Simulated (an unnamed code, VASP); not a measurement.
One calculation of CdTe, two programs

```xyz
2
Lattice="0.0556 3.2522 3.2522 3.2522 0.0556 3.2522 3.2522 3.2522 0.0556" Properties=species:S:1:pos:R:3 pbc="T T T"
Cd    0.0116    0.0116    0.0116
Te    1.6284    1.6284    1.6284
```

Change from the starting cell: strained cell.

Alike in both runs: functional PBEsol; k mesh 6 × 6 × 6; occupations gaussian, width 0.02 eV; no spin polarisation.

The unnamed code relaxed the structure, and its values are those at the end. VASP's run is a single point on that final structure, the one shown.

|  | VASP | unnamed code |
| --- | --- | --- |
| version | VASP 6.6.1 | unnamed code |
| potentials or method | VASP PAW PBE potentials, release 64 (Cd, Te), cutoff 500 eV | scalar-relativistic, plane waves, PAW |
| valence electrons in the cell | 18 | 36 |

|  | VASP | unnamed code | unnamed code less VASP |
| --- | --- | --- | --- |
| gap on the k mesh at the Fermi level (eV) | 0.65 | 0.65 | -0.004 |
| least direct gap on the mesh (eV) | 0.65 | 0.65 | -0.004 |
| pressure (GPa) | 1.0 | 0.8 | -0.17 |

VASP's potentials were made for PBE, not for PBEsol, and the unnamed code warns of the same on its side. VASP's potentials hold 18 valence electrons a cell and the unnamed code's 36, so a difference there can come from the potentials and not from the codes. The unnamed code's warnings: stress scf threshold loose.

Spin-orbit coupling is off throughout.

How long it took:

|  | unnamed code | VASP |
| --- | --- | --- |
| wall time | 6.9 s | not given |
| run on | 4 threads | 1 core |
| processor | Intel Xeon Platinum 8375C (Ice Lake) | Intel Xeon 8259CL |
| launch command | `dft run input.yaml --threads 4 --pin off --max-ram 10240MiB --backend cpu --events-out ev --progress --plain --runs-dir out` | `mpirun -np 1 vasp_std > vasp.out` |

Each run was timed once on a shared host, so it is rough. The unnamed code's time covers its whole relaxation, of 3 steps. The unnamed code was a development build. These times show the scale of the cost.
